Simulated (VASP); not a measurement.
# Si4Mo3 (P-6m2) in VASP: single point with PBE

Aim: the single point of Si4Mo3 with PBE.

Program: VASP 6.6.1. These are calculated values, not measurements. Logs are shortened: lines on timing, memory, paths and dates and some standing lists are left out, and cuts for length are marked.

### 1 The cell of the first run

Symmetry: P-6m2, No. 187, hexagonal system. Conventional cell: a = 4.232 Å, b = 4.232 Å, c = 7.305 Å, α = 90.00°, β = 90.00°, γ = 120.00°. Within 3.7 Å of Si (site symmetry -6m2) lie 6 Si at 2.73 Å and 8 Mo at 3.38 to 3.65 Å. Within 3.2 Å of Si (site symmetry 3m) lie 5 Si at 2.43 to 2.73 Å and 3 Mo at 2.69 Å. Within 3.2 Å of Si (site symmetry -6m2) lie 2 Si at 2.44 Å and 9 Mo at 2.44 to 2.77 Å. Within 3.5 Å of Mo (site symmetry 3m) lie 4 Mo at 2.63 to 2.77 Å and 9 Si at 2.69 to 3.38 Å. Mo (site symmetry -6m2) has 3 Si at 2.44 Å and 6 Mo at 2.77 Å within 3.2 Å.

The cell was generated, and may not be a known phase.

### 2 Single point, PBE

File INCAR:

```
  PREC = Accurate
  ENCUT = 500
  EDIFF = 1E-6
  ISMEAR = 0
  SIGMA = 0.2
  LREAL = F
  LASPH = T
  NELM = 120
  ALGO = Normal
  ISIF = 2
  LWAVE = F
  LCHARG = T
  GGA = PE
  LELF = T
  LVHAR = T
  NBANDS = 38
  GGA_COMPAT = F
```

File KPOINTS:

```
regular mesh
0
Gamma
  5 5 2
```

File POSCAR:

```
Si4Mo3
1.0
    4.2316461471      0.0000000033      0.0000000000
   -2.1158230764      3.6647130616      0.0000000000
    0.0000000000      0.0000000000      7.3048084311
Si Mo
4 3
Direct
    0.3333333333      0.6666666667      0.0000000000
    0.0000000000      0.0000000000      0.1662245134
    0.0000000000      0.0000000000      0.8337754866
    0.0000000000      0.0000000000      0.5000000000
    0.6666666667      0.3333333333      0.3198573818
    0.6666666667      0.3333333333      0.6801426182
    0.3333333333      0.6666666667      0.5000000000
```

Potentials or basis: VASP PAW PBE potentials, release 64 (Si, Mo_sv).

On the command line:

```bash
> cat potpaw_PBE.64/Si/POTCAR potpaw_PBE.64/Mo_sv/POTCAR > POTCAR
> mpirun -np 1 vasp_std > vasp.out
```

OUTCAR:

```text
PREC = Accurate
   ENCUT = 500
   EDIFF = 1E-6
   ISMEAR = 0
   LREAL = F
   LASPH = T
   NELM = 120
   ISIF = 2
   GGA = PE

 ion  position               nearest neighbor table
   1  0.333  0.667  0.000-   2 2.73   3 2.73   2 2.73   3 2.73   2 2.73   3 2.73
   2  0.000  0.000  0.166-   3 2.43   4 2.44   5 2.69   5 2.69   5 2.69   1 2.73   1 2.73   1 2.73

   3  0.000  0.000  0.834-   2 2.43   4 2.44   6 2.69   6 2.69   6 2.69   1 2.73   1 2.73   1 2.73

   4  0.000  0.000  0.500-   2 2.44   3 2.44   7 2.44   7 2.44   7 2.44   5 2.77   6 2.77   6 2.77
                             5 2.77   6 2.77   5 2.77
   5  0.667  0.333  0.320-   6 2.63   2 2.69   2 2.69   2 2.69   4 2.77   7 2.77   7 2.77   4 2.77
                             4 2.77   7 2.77
   6  0.667  0.333  0.680-   5 2.63   3 2.69   3 2.69   3 2.69   4 2.77   7 2.77   7 2.77   4 2.77
                             4 2.77   7 2.77
   7  0.333  0.667  0.500-   4 2.44   4 2.44   4 2.44   5 2.77   6 2.77   5 2.77   6 2.77   6 2.77
                             5 2.77

  LATTYP: Found a hexagonal cell.
 ALAT       =     4.2316461471
 C/A-ratio  =     1.7262332854

  Lattice vectors:

 A1 = (   4.2316461471,   0.0000000033,   0.0000000000)
 A2 = (  -2.1158230764,   3.6647130616,   0.0000000000)
 A3 = (   0.0000000000,   0.0000000000,   7.3048084311)

Analysis of symmetry for initial positions (statically):
=====================================================================
 Subroutine PRICEL returns:
 Original cell was already a primitive cell.

 Routine SETGRP: Setting up the symmetry group for a
 hexagonal supercell.

 Subroutine GETGRP returns: Found 12 space group operations
 (whereof 12 operations were pure point group operations)
 out of a pool of 24 trial point group operations.

The static configuration has the point symmetry D_3h.

Analysis of symmetry for dynamics (positions and initial velocities):
=====================================================================
 Subroutine PRICEL returns:
 Original cell was already a primitive cell.

 Routine SETGRP: Setting up the symmetry group for a
 hexagonal supercell.

 Subroutine GETGRP returns: Found 12 space group operations
 (whereof 12 operations were pure point group operations)
 out of a pool of 24 trial point group operations.

The dynamic configuration has the point symmetry D_3h.

 Subroutine INISYM returns: Found 12 space group operations
 (whereof 12 operations are pure point group operations),
 and found     1 'primitive' translations

----------------------------------------------------------------------------------------

                                     Primitive cell

  volume of cell :     113.2813

  direct lattice vectors                    reciprocal lattice vectors
     4.231646147  0.000000003  0.000000000     0.236314655  0.136436330  0.000000000
    -2.115823076  3.664713062  0.000000000    -0.000000000  0.272872660  0.000000000
     0.000000000  0.000000000  7.304808431     0.000000000  0.000000000  0.136896129

  length of vectors
     4.231646147  4.231646147  7.304808431     0.272872660  0.272872660  0.136896129

  position of ions in fractional coordinates (direct lattice)
     0.333333333  0.666666667  0.000000000
     0.000000000  0.000000000  0.166224513
     0.000000000  0.000000000  0.833775487
     0.000000000  0.000000000  0.500000000
     0.666666667  0.333333333  0.319857382
     0.666666667  0.333333333  0.680142618
     0.333333333  0.666666667  0.500000000

  ion indices of the primitive-cell ions
   primitive index   ion index
                 1           1
                 2           2
                 3           3
                 4           4
                 5           5
                 6           6
                 7           7

----------------------------------------------------------------------------------------

 KPOINTS: regular mesh

Automatic generation of k-mesh.
 Grid dimensions read from file:
 generate k-points for:    5    5    2

 Generating k-lattice:

  Cartesian coordinates                     Fractional coordinates (reciprocal lattice)
     0.047262931  0.027287266  0.000000000     0.200000000  0.000000000  0.000000000
    -0.000000000  0.054574532  0.000000000    -0.000000000  0.200000000  0.000000000
     0.000000000  0.000000000  0.068448065     0.000000000  0.000000000  0.500000000

  Length of vectors
     0.054574532  0.054574532  0.068448065

  Shift w.r.t. Gamma in fractional coordinates (k-lattice)
     0.000000000  0.000000000  0.000000000

 Subroutine IBZKPT returns following result:
 ===========================================

 Found     10 irreducible k-points:

 Following reciprocal coordinates:
            Coordinates               Weight
  0.000000  0.000000  0.000000      1.000000
  0.200000 -0.000000  0.000000      6.000000
  0.400000 -0.000000  0.000000      6.000000
  0.200000  0.200000  0.000000      6.000000
  0.400000  0.200000  0.000000      6.000000
  0.000000  0.000000  0.500000      1.000000
  0.200000 -0.000000  0.500000      6.000000
  0.400000 -0.000000  0.500000      6.000000
  0.200000  0.200000  0.500000      6.000000
  0.400000  0.200000  0.500000      6.000000
   k-points           NKPTS =     10   k-points in BZ     NKDIM =     10   number of bands    NBANDS=     38
   number of dos      NEDOS =    301   number of ions     NIONS =      7
   total plane-waves  NPLWV =  55296
   dimension x,y,z NGX =    32 NGY =   32 NGZ =   54
   dimension x,y,z NGXF=    64 NGYF=   64 NGZF=  108
   ions per type =               4   3
   NGX,Y,Z   is equivalent  to a cutoff of  12.57, 12.57, 12.29 a.u.
   NGXF,Y,Z  is equivalent  to a cutoff of  25.14, 25.14, 24.58 a.u.
 SYSTEM =  unknown system
   PREC   = accura    normal or accurate (medium, high low for compatibility)
   ISTART =      0    job   : 0-new  1-cont  2-samecut
   ICHARG =      2    charge: 1-file 2-atom 10-const
   ISPIN  =      1    spin polarized calculation?
   LNONCOLLINEAR =      F non collinear calculations
   LSORBIT =      F    spin-orbit coupling
   LASPH  =      T    aspherical Exc in radial PAW
   ENCUT  =  500.0 eV  36.75 Ry    6.06 a.u.   7.72  7.72 13.32*2*pi/ulx,y,z
   NELM   =    120;   NELMIN=  2; NELMDL= -5     # of ELM steps
   EDIFF  = 0.1E-05   stopping-criterion for ELM
   LREAL  =      F    real-space projection
   EDIFFG = 0.1E-04   stopping-criterion for IOM
   NSW    =      0    number of steps for IOM
   IBRION =     -1    ionic relax: 0-MD 1-quasi-New 2-CG
   NFREE  =      0    steps in history (QN), initial steepest desc. (CG)
   ISIF   =      2    stress and relaxation
   ISYM   =      2    0-nonsym 1-usesym 2-fastsym
   POTIM  = 0.5000    time-step for ionic-motion
   TEBEG  =    0.0;   TEEND  =   0.0 temperature during run
   PSTRESS=    0.0 pullay stress
   NELECT =      58.0000    total number of electrons
   NUPDOWN=      -1.0000    fix difference up-down
   EMIN   =  10.00;   EMAX   =-10.00  energy-range for DOS
   EFERMI =   0.00;   METHOD = LEGACY
   ISMEAR =     0;   SIGMA  =   0.20  broadening in eV -4-tet -1-fermi 0-gaus
   EFERMI_NEDOS =   21; number of points for ismear=-14 and -15
   IALGO  =     38    algorithm
   IMIX   =      4    mixing-type and parameters
     AMIX     =   0.40;   BMIX     =  1.00
     AMIX_MAG =   1.60;   BMIX_MAG =  1.00
  volume/ion in A,a.u.               =      16.18       109.21
  Fermi-wavevector in a.u.,A,eV,Ry     =   1.309679  2.474934 23.337507  1.715258
  Thomas-Fermi vector in A             =   2.440261
   LORBIT       =      0    0 simple, 1 ext, 2 COOP (PROOUT), +10 PAW based schemes
   GGA     = PE    functional components
   LHFCALC =     F    Hartree Fock is set to
   AEXX    =    0.0000 exact exchange contribution
   IVDW    =     0    specifies the selected vdW correction
   LEPSILON=     F    determine dielectric tensor
   LRPA    =     F    only Hartree local field effects (RPA)
 non-spin polarized calculation
 Gauss-broadening in eV      SIGMA  =   0.20
  energy-cutoff  :      500.00
  volume of cell :      113.28
 maximum number of plane-waves:      2906
 NGX is ok and might be reduce to    32

 number of electron      58.0000002 magnetization

 Free energy of the ion-electron system (eV)
  ---------------------------------------------------
  ext. energy  EPLUGINS =         0.00000000
  ---------------------------------------------------
  free energy    TOTEN  =       -51.06663158 eV

  energy without entropy =      -50.93536311  energy(sigma->0) =      -51.00099734

 E-fermi :   9.8994     XC(G=0): -11.6603

 val. band max:        9.8960825978   @ k =   0.2000  -0.0000   0.0000
 cond. band min:       9.9354964582   @ k =   0.4000  -0.0000   0.5000
 fundamental gap:      0.0394138604
 Fermi energy:         9.8994326121

 k-point     1 :       0.0000    0.0000    0.0000
  band No.  band energies     occupation
      1     -51.0936      2.00000
      2     -50.9847      2.00000
      3     -50.6402      2.00000
      4     -25.4776      2.00000
      5     -25.3446      2.00000
      6     -25.3446      2.00000
[... 30 lines left out ...]
     37      12.8109      0.00000
     38      13.4113      0.00000

 k-point     2 :       0.2000   -0.0000    0.0000
  band No.  band energies     occupation
      1     -51.0865      2.00000
      2     -50.9845      2.00000
      3     -50.6472      2.00000
      4     -25.5300      2.00000
      5     -25.3697      2.00000
      6     -25.2971      2.00000
[... 30 lines left out ...]
     37      12.5104      0.00000
     38      12.9538      0.00000

 k-point     3 :       0.4000   -0.0000    0.0000
  band No.  band energies     occupation
      1     -51.0745      2.00000
      2     -50.9840      2.00000
      3     -50.6591      2.00000
      4     -25.5842      2.00000
      5     -25.4071      2.00000
      6     -25.2804      2.00000
[... 30 lines left out ...]
     37      12.9494      0.00000
     38      13.5274      0.00000

 k-point     4 :       0.2000    0.2000    0.0000
  band No.  band energies     occupation
      1     -51.0769      2.00000
      2     -50.9841      2.00000
      3     -50.6568      2.00000
      4     -25.5717      2.00000
      5     -25.4161      2.00000
      6     -25.2644      2.00000
[... 30 lines left out ...]
     37      12.7603      0.00000
     38      12.8678      0.00000

 k-point     5 :       0.4000    0.2000    0.0000
  band No.  band energies     occupation
      1     -51.0707      2.00000
      2     -50.9839      2.00000
      3     -50.6629      2.00000
      4     -25.5909      2.00000
      5     -25.4462      2.00000
      6     -25.2972      2.00000
[... 30 lines left out ...]
     37      12.9588      0.00000
     38      12.9887      0.00000

 k-point     6 :       0.0000    0.0000    0.5000
  band No.  band energies     occupation
      1     -51.0936      2.00000
      2     -50.9847      2.00000
      3     -50.6402      2.00000
      4     -25.4765      2.00000
      5     -25.3445      2.00000
      6     -25.3445      2.00000
[... 30 lines left out ...]
     37      13.2825      0.00000
     38      13.7487      0.00000

 k-point     7 :       0.2000   -0.0000    0.5000
  band No.  band energies     occupation
      1     -51.0865      2.00000
      2     -50.9845      2.00000
      3     -50.6472      2.00000
      4     -25.5291      2.00000
      5     -25.3697      2.00000
      6     -25.2969      2.00000
[... 30 lines left out ...]
     37      12.6646      0.00000
     38      13.5347      0.00000

 k-point     8 :       0.4000   -0.0000    0.5000
  band No.  band energies     occupation
      1     -51.0745      2.00000
      2     -50.9841      2.00000
      3     -50.6591      2.00000
      4     -25.5834      2.00000
      5     -25.4070      2.00000
      6     -25.2805      2.00000
[... 30 lines left out ...]
     37      12.4124      0.00000
     38      14.1728      0.00000

 k-point     9 :       0.2000    0.2000    0.5000
  band No.  band energies     occupation
      1     -51.0768      2.00000
      2     -50.9841      2.00000
      3     -50.6568      2.00000
      4     -25.5709      2.00000
      5     -25.4160      2.00000
      6     -25.2645      2.00000
[... 30 lines left out ...]
     37      13.0955      0.00000
     38      13.5872      0.00000

 k-point    10 :       0.4000    0.2000    0.5000
  band No.  band energies     occupation
      1     -51.0707      2.00000
      2     -50.9839      2.00000
      3     -50.6629      2.00000
      4     -25.5901      2.00000
      5     -25.4461      2.00000
      6     -25.2973      2.00000
[... 30 lines left out ...]
     37      12.7853      0.00000
     38      13.6130      0.00000

------------------------ aborting loop because EDIFF is reached ----------------------------------------

  FORCE on cell =-STRESS in cart. coord.  units (eV):
  Direction    XX          YY          ZZ          XY          YZ          ZX
  --------------------------------------------------------------------------------------
  -------------------------------------------------------------------------------------
  Total        0.2193883      0.2193883     -0.2644065      0.0000000      0.0000000     -0.0000000
  in kB        3.1028865      3.1028865     -3.7395944      0.0000000      0.0000000     -0.0000000
  external PRESSURE =       0.8220595 kB  Pullay stress =       0.0000000 kB

 VOLUME and BASIS-vectors are now :
 -----------------------------------------------------------------------------
  energy-cutoff  :      500.00
  volume of cell :      113.28
      direct lattice vectors                 reciprocal lattice vectors
     4.231646147  0.000000003  0.000000000     0.236314655  0.136436330  0.000000000
    -2.115823076  3.664713062  0.000000000    -0.000000000  0.272872660  0.000000000
     0.000000000  0.000000000  7.304808431     0.000000000  0.000000000  0.136896129

 POSITION                                       TOTAL-FORCE (eV/Angst)
 -----------------------------------------------------------------------------------
     -0.00000      2.44314      0.00000        -0.000000      0.000000      0.000000
      0.00000      0.00000      1.21424        -0.000000      0.000000     -0.036879
      0.00000      0.00000      6.09057        -0.000000      0.000000      0.036879
      0.00000      0.00000      3.65240         0.000000     -0.000000      0.000000
      2.11582      1.22157      2.33650        -0.000000     -0.000000     -0.000052
      2.11582      1.22157      4.96831        -0.000000     -0.000000      0.000052
     -0.00000      2.44314      3.65240         0.000000     -0.000000      0.000000
 -----------------------------------------------------------------------------------
    total drift:                               -0.000001      0.000000      0.000000

  FREE ENERGIE OF THE ION-ELECTRON SYSTEM (eV)
  ---------------------------------------------------
  free  energy   TOTEN  =       -51.0666315752 eV

  energy  without entropy=      -50.9353631054  energy(sigma->0) =      -51.00099734
```

Run time: 50 s. Hardware: 1 thread of Intel Xeon 8481C, shared host; peak memory 0.23 GiB.

Results:

| Quantity | Value |
| --- | --- |
| Free energy | -51.0666 eV |
| Pressure | 0.1 GPa |
| Largest force | 0.037 eV/Å |
| Band gap on the k mesh | zero (bands 29 and 30 overlap by 0.39 eV) |

Forces in eV/Å, atoms in the order of the input:
```
Si   0.000  0.000  0.000
Si   0.000  0.000 -0.037
Si   0.000  0.000  0.037
Si   0.000  0.000  0.000
Mo   0.000  0.000  0.000
Mo   0.000  0.000  0.000
Mo   0.000  0.000  0.000
```

Caveat: the k points lie up to 0.43 Å⁻¹ apart.

The gap in the log of VASP goes by the Fermi energy; the results here count the filled bands.